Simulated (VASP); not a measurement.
# Al3Ni2 (P-3m1) in VASP: a series of runs

The runs below take Al3Ni2 through relaxation of shape and atoms at fixed volume, single point, with r2SCAN.

Everything below comes from runs of VASP 6.6.1. Logs are shortened: lines on timing, memory, paths and dates and some standing lists are left out, and cuts for length are marked.

## (1) The cell of the first run

It takes space group P-3m1 (No. 164, trigonal). Conventional cell: a = 4.139 Å, b = 4.139 Å, c = 5.012 Å, α = 90.00°, β = 90.00°, γ = 120.00°. Within 3.3 Å of Al (site symmetry -3m) lie 6 Ni at 2.50 Å and 6 Al at 2.97 Å. Within 3.3 Å of Al (site symmetry 3m) lie 5 Ni at 2.48 to 2.60 Å and 6 Al at 2.82 to 2.97 Å. Within 3.3 Å of Ni (site symmetry 3m) lie 8 Al at 2.48 to 2.60 Å and 3 Ni at 2.80 Å.

## (2) Relaxation of shape and atoms at fixed volume, r2SCAN (14.87 Å³/atom)

POSCAR

```
Al3Ni2
1.0
    4.1385804648      0.0000000000      0.0000000000
   -2.0692902324      3.5841158182      0.0000000000
    0.0000000000      0.0000000000      5.0123439597
Al Ni
3 2
Direct
    0.0000000000      0.0000000000      0.0000000000
    0.3333333333      0.6666666667      0.6496347096
    0.6666666667      0.3333333333      0.3503652904
    0.3333333333      0.6666666667      0.1452921723
    0.6666666667      0.3333333333      0.8547078277
```

INCAR.step1

```
ALGO = Normal
EDIFF = 1E-5
EDIFFG = -0.005
ENCUT = 660
GGA = PE
GGA_COMPAT = F
IBRION = 2
ISIF = 3
ISMEAR = 0
KPAR = 4
LASPH = T
LCHARG = F
LREAL = F
LWAVE = T
NELM = 120
NELMIN = 4
NSW = 100
PREC = Accurate
SIGMA = 0.1
```

INCAR.step2

```
ALGO = Normal
EDIFF = 1E-7
EDIFFG = -0.01
ENCUT = 660
GGA_COMPAT = F
IBRION = 2
ISIF = 4
ISMEAR = 0
ISTART = 1
KPAR = 4
LASPH = T
LCHARG = F
LMIXTAU = T
LREAL = F
LWAVE = F
METAGGA = R2SCAN
NELM = 120
NELMIN = 4
NSW = 50
PREC = Accurate
SIGMA = 0.1
```

KPOINTS

```
k-points
0
Gamma
  12 12 8
```

Potentials or basis: VASP PAW PBE potentials, release 64 (Al, Ni).

Run with:

```console
cat potpaw_PBE.64/Al/POTCAR potpaw_PBE.64/Ni/POTCAR > POTCAR
cp INCAR.step1 INCAR
mpirun -np 4 vasp_std > vasp.out
cp INCAR.step2 INCAR
mpirun -np 4 vasp_std > vasp.out
```

OUTCAR:

```text
EDIFF = 1E-7
   EDIFFG = -0.01
   ENCUT = 660
   IBRION = 2
   ISIF = 4
   ISMEAR = 0
   ISTART = 1
   LASPH = T
   LREAL = F
   METAGGA = R2SCAN
   NELM = 120
   NELMIN = 4
   NSW = 50
   PREC = Accurate

 ion  position               nearest neighbor table
   1  0.000  0.000  0.000-   4 2.50   5 2.50   5 2.50   4 2.50   5 2.50   4 2.50   2 2.97   3 2.97
                             2 2.97   3 2.97   3 2.97   2 2.97
   2  0.333  0.667  0.650-   4 2.48   4 2.53   5 2.60   5 2.60   5 2.60   3 2.82   3 2.82   3 2.82
                             1 2.97   1 2.97   1 2.97
   3  0.667  0.333  0.350-   5 2.48   5 2.53   4 2.60   4 2.60   4 2.60   2 2.82   2 2.82   2 2.82
                             1 2.97   1 2.97   1 2.97
   4  0.333  0.667  0.145-   2 2.48   1 2.50   1 2.50   1 2.50   2 2.53   3 2.60   3 2.60   3 2.60
                             5 2.80   5 2.80   5 2.80
   5  0.667  0.333  0.855-   3 2.48   1 2.50   1 2.50   1 2.50   3 2.53   2 2.60   2 2.60   2 2.60
                             4 2.80   4 2.80   4 2.80

  LATTYP: Found a hexagonal cell.
 ALAT       =     4.1385804648
 C/A-ratio  =     1.2111263759

  Lattice vectors:

 A1 = (   4.1385804648,   0.0000000000,   0.0000000000)
 A2 = (  -2.0692902324,   3.5841158182,   0.0000000000)
 A3 = (   0.0000000000,   0.0000000000,   5.0123439597)

Analysis of symmetry for initial positions (statically):
=====================================================================
 Subroutine PRICEL returns:
 Original cell was already a primitive cell.

 Routine SETGRP: Setting up the symmetry group for a
 hexagonal supercell.

 Subroutine GETGRP returns: Found 12 space group operations
 (whereof 12 operations were pure point group operations)
 out of a pool of 24 trial point group operations.

The static configuration has the point symmetry D_3d.

Analysis of symmetry for dynamics (positions and initial velocities):
=====================================================================
 Subroutine PRICEL returns:
 Original cell was already a primitive cell.

 Routine SETGRP: Setting up the symmetry group for a
 hexagonal supercell.

 Subroutine GETGRP returns: Found 12 space group operations
 (whereof 12 operations were pure point group operations)
 out of a pool of 24 trial point group operations.

The dynamic configuration has the point symmetry D_3d.

 Subroutine INISYM returns: Found 12 space group operations
 (whereof 12 operations are pure point group operations),
 and found     1 'primitive' translations

----------------------------------------------------------------------------------------

                                     Primitive cell

  volume of cell :      74.3489

  direct lattice vectors                    reciprocal lattice vectors
     4.138580465  0.000000000  0.000000000     0.241628744  0.139504420  0.000000000
    -2.069290232  3.584115818  0.000000000     0.000000000  0.279008841  0.000000000
     0.000000000  0.000000000  5.012343960     0.000000000  0.000000000  0.199507458

  length of vectors
     4.138580465  4.138580465  5.012343960     0.279008841  0.279008841  0.199507458

  position of ions in fractional coordinates (direct lattice)
     0.000000000  0.000000000  0.000000000
     0.333333333  0.666666667  0.649634710
     0.666666667  0.333333333  0.350365290
     0.333333333  0.666666667  0.145292172
     0.666666667  0.333333333  0.854707828

  ion indices of the primitive-cell ions
   primitive index   ion index
                 1           1
                 2           2
                 3           3
                 4           4
                 5           5

----------------------------------------------------------------------------------------

 KPOINTS: k-points

Automatic generation of k-mesh.
 Grid dimensions read from file:
 generate k-points for:   12   12    8

 Generating k-lattice:

  Cartesian coordinates                     Fractional coordinates (reciprocal lattice)
     0.020135729  0.011625368  0.000000000     0.083333333  0.000000000  0.000000000
     0.000000000  0.023250737  0.000000000     0.000000000  0.083333333  0.000000000
     0.000000000  0.000000000  0.024938432     0.000000000  0.000000000  0.125000000

  Length of vectors
     0.023250737  0.023250737  0.024938432

  Shift w.r.t. Gamma in fractional coordinates (k-lattice)
     0.000000000  0.000000000  0.000000000

 Subroutine IBZKPT returns following result:
 ===========================================

 Found    131 irreducible k-points:

 Following reciprocal coordinates:
            Coordinates               Weight
  0.000000  0.000000  0.000000      1.000000
  0.083333 -0.000000  0.000000      6.000000
  0.166667 -0.000000  0.000000      6.000000
  0.250000 -0.000000  0.000000      6.000000
  0.333333  0.000000  0.000000      6.000000
  0.416667 -0.000000  0.000000      6.000000
[... 16 lines left out ...]
  0.166667 -0.000000  0.125000      6.000000
  0.000000  0.166667  0.125000      6.000000
 [... further k-points ...]
   k-points           NKPTS =    131   k-points in BZ     NKDIM =    131   number of bands    NBANDS=     18
   number of dos      NEDOS =    301   number of ions     NIONS =      5
   total plane-waves  NPLWV =  54432
   dimension x,y,z NGX =    36 NGY =   36 NGZ =   42
   dimension x,y,z NGXF=    72 NGYF=   72 NGZF=   84
   ions per type =               3   2
   NGX,Y,Z   is equivalent  to a cutoff of  14.46, 14.46, 13.93 a.u.
   NGXF,Y,Z  is equivalent  to a cutoff of  28.92, 28.92, 27.86 a.u.
 SYSTEM =  unknown system
   PREC   = accura    normal or accurate (medium, high low for compatibility)
   ISTART =      1    job   : 0-new  1-cont  2-samecut
   ICHARG =      0    charge: 1-file 2-atom 10-const
   ISPIN  =      1    spin polarized calculation?
   LNONCOLLINEAR =      F non collinear calculations
   LSORBIT =      F    spin-orbit coupling
   LASPH  =      T    aspherical Exc in radial PAW
   ENCUT  =  660.0 eV  48.51 Ry    6.96 a.u.   8.67  8.67 10.50*2*pi/ulx,y,z
   NELM   =    120;   NELMIN=  4; NELMDL=  0     # of ELM steps
   EDIFF  = 0.1E-06   stopping-criterion for ELM
   LREAL  =      F    real-space projection
   EDIFFG = -.1E-01   stopping-criterion for IOM
   NSW    =     50    number of steps for IOM
   IBRION =      2    ionic relax: 0-MD 1-quasi-New 2-CG
   NFREE  =      1    steps in history (QN), initial steepest desc. (CG)
   ISIF   =      4    stress and relaxation
   ISYM   =      2    0-nonsym 1-usesym 2-fastsym
   POTIM  = 0.5000    time-step for ionic-motion
   TEBEG  =    0.0;   TEEND  =   0.0 temperature during run
   PSTRESS=    0.0 pullay stress
   NELECT =      29.0000    total number of electrons
   NUPDOWN=      -1.0000    fix difference up-down
   EMIN   =  10.00;   EMAX   =-10.00  energy-range for DOS
   EFERMI =   0.00;   METHOD = LEGACY
   ISMEAR =     0;   SIGMA  =   0.10  broadening in eV -4-tet -1-fermi 0-gaus
   EFERMI_NEDOS =   21; number of points for ismear=-14 and -15
   IALGO  =     38    algorithm
   IMIX   =      4    mixing-type and parameters
     AMIX     =   0.40;   BMIX     =  1.00
     AMIX_MAG =   1.60;   BMIX_MAG =  1.00
  volume/ion in A,a.u.               =      14.87       100.35
  Fermi-wavevector in a.u.,A,eV,Ry     =   1.196142  2.260381 19.466612  1.430756
  Thomas-Fermi vector in A             =   2.332090
   LORBIT       =      0    0 simple, 1 ext, 2 COOP (PROOUT), +10 PAW based schemes
   METAGGA = R2SCAN    functional components
   LHFCALC =     F    Hartree Fock is set to
   AEXX    =    0.0000 exact exchange contribution
   IVDW    =     0    specifies the selected vdW correction
   LEPSILON=     F    determine dielectric tensor
   LRPA    =     F    only Hartree local field effects (RPA)
 conjugate gradient relaxation of ions
 non-spin polarized calculation
 Gauss-broadening in eV      SIGMA  =   0.10
  energy-cutoff  :      660.00
  volume of cell :       74.35
 maximum number of plane-waves:      2887
 NGX is ok and might be reduce to    36

--------------------------------------- Ionic step        1  -------------------------------------------

 number of electron      28.9999992 magnetization

 Free energy of the ion-electron system (eV)
  ---------------------------------------------------
  ext. energy  EPLUGINS =         0.00000000
  ---------------------------------------------------
  free energy    TOTEN  =       -47.08955231 eV

  energy without entropy =      -47.08313361  energy(sigma->0) =      -47.08634296

------------------------ aborting loop because EDIFF is reached ----------------------------------------

  FORCE on cell =-STRESS in cart. coord.  units (eV):
  Direction    XX          YY          ZZ          XY          YZ          ZX
  --------------------------------------------------------------------------------------
  -------------------------------------------------------------------------------------
  Total       -5.2940460     -5.2940460     -5.4057063      0.0000000     -0.0000000      0.0000000
  in kB     -114.0838036   -114.0838037   -116.4900222      0.0000000     -0.0000000      0.0000000
  external PRESSURE =    -114.8858765 kB  Pullay stress =       0.0000000 kB
[... 63 lines left out ...]
  energy  without entropy=      -47.0834960675  energy(sigma->0) =      -47.08667484

--------------------------------------- Ionic step        3  -------------------------------------------

 number of electron      28.9999992 magnetization

 Free energy of the ion-electron system (eV)
  ---------------------------------------------------
  ext. energy  EPLUGINS =         0.00000000
  ---------------------------------------------------
  free energy    TOTEN  =       -47.08988722 eV

  energy without entropy =      -47.08355727  energy(sigma->0) =      -47.08672225

 E-fermi :   7.4073     XC(G=0): -11.5980

 val. band max:        7.4052907914   @ k =  -0.0833   0.2500   0.2500
 cond. band min:       7.4100405506   @ k =   0.0000   0.2500   0.2500
 fundamental gap:      0.0047497592
 Fermi energy:         7.4072658303

 k-point     1 :       0.0000    0.0000    0.0000
  band No.  band energies     occupation
      1      -3.0646      2.00000
      2       2.3292      2.00000
      3       2.6976      2.00000
      4       4.0692      2.00000
      5       4.0692      2.00000
      6       4.7021      2.00000
[... 10 lines left out ...]
     17      10.4577      0.00000
     18      11.8194      0.00000
[... 466 lines left out ...]
      2       1.7277      2.00000
      3       3.3249      2.00000
      4       3.8444      2.00000
      5       4.1535      2.00000
      6       4.5153      2.00000
[... 10 lines left out ...]
     17      11.3425      0.00000
     18      11.5442      0.00000

 [... further k-points ...]

------------------------ aborting loop because EDIFF is reached ----------------------------------------

  FORCE on cell =-STRESS in cart. coord.  units (eV):
  Direction    XX          YY          ZZ          XY          YZ          ZX
  --------------------------------------------------------------------------------------
  -------------------------------------------------------------------------------------
  Total       -5.3283563     -5.3283563     -5.2664988      0.0000000      0.0000000      0.0000000
  in kB     -114.8231716   -114.8231716   -113.4901753      0.0000000      0.0000000      0.0000000
  external PRESSURE =    -114.3788395 kB  Pullay stress =       0.0000000 kB
[... 20 lines left out ...]
  FREE ENERGIE OF THE ION-ELECTRON SYSTEM (eV)
  ---------------------------------------------------
  free  energy   TOTEN  =       -47.0898872216 eV

  energy  without entropy=      -47.0835572685  energy(sigma->0) =      -47.08672225

 reached required accuracy - stopping structural energy minimisation
```

Run time: 13 min. Hardware: 4 MPI ranks of AMD EPYC 9R45 (Zen 5), shared host; peak memory 0.4 GiB.

What came out:

```
Free energy                  : -47.0899 eV
Energy gained by relaxing    : 0.1 meV/atom
Ionic steps                  : 3
Pressure after relaxing      : -11.4 GPa
Largest force after relaxing : 0.007 eV/Å
Band gap on the k mesh       : zero (an odd number of electrons rules out a gap without spin polarisation)
```

Forces in eV/Å, atoms in the order of the input:
```
Al   0.000  0.000  0.000
Al   0.000  0.000  0.007
Al   0.000  0.000 -0.007
Ni   0.000  0.000 -0.001
Ni   0.000  0.000  0.001
```

Stress tensor (GPa, compression positive):
```
-11.48   0.00   0.00
  0.00 -11.48   0.00
  0.00   0.00 -11.35
```

Step by step:
```tsv
step	energy change (eV)	largest force (eV/Å)	pressure (GPa)	volume (Å³)
1	0.0000	0.0573	-11.49	74.35
2	-0.0003	0.0233	-11.44	74.35
3	-0.0003	0.0074	-11.44	74.35
```

Final structure:
```cif
data_structure
_symmetry_space_group_name_H-M 'P 1'
_symmetry_Int_Tables_number 1
_cell_length_a 4.1408
_cell_length_b 4.1408
_cell_length_c 5.0071
_cell_angle_alpha 90.000
_cell_angle_beta 90.000
_cell_angle_gamma 120.000
_cell_volume 74.35
loop_
_atom_site_label
_atom_site_type_symbol
_atom_site_fract_x
_atom_site_fract_y
_atom_site_fract_z
_atom_site_occupancy
Al1 Al 0.00000 0.00000 0.00000 1
Al2 Al 0.33333 0.66667 0.65044 1
Al3 Al 0.66667 0.33333 0.34956 1
Ni1 Ni 0.33333 0.66667 0.14494 1
Ni2 Ni 0.66667 0.33333 0.85506 1
```

Caveat: the PAW data sets were made with another functional, which shifts forces and pressure a little. Spin polarisation is off, so any magnetic state and its effect on volume and gap are missing.

(Part 1 of 2 ends here.)

The gap in the log of VASP goes by the Fermi energy; the results here count the filled bands.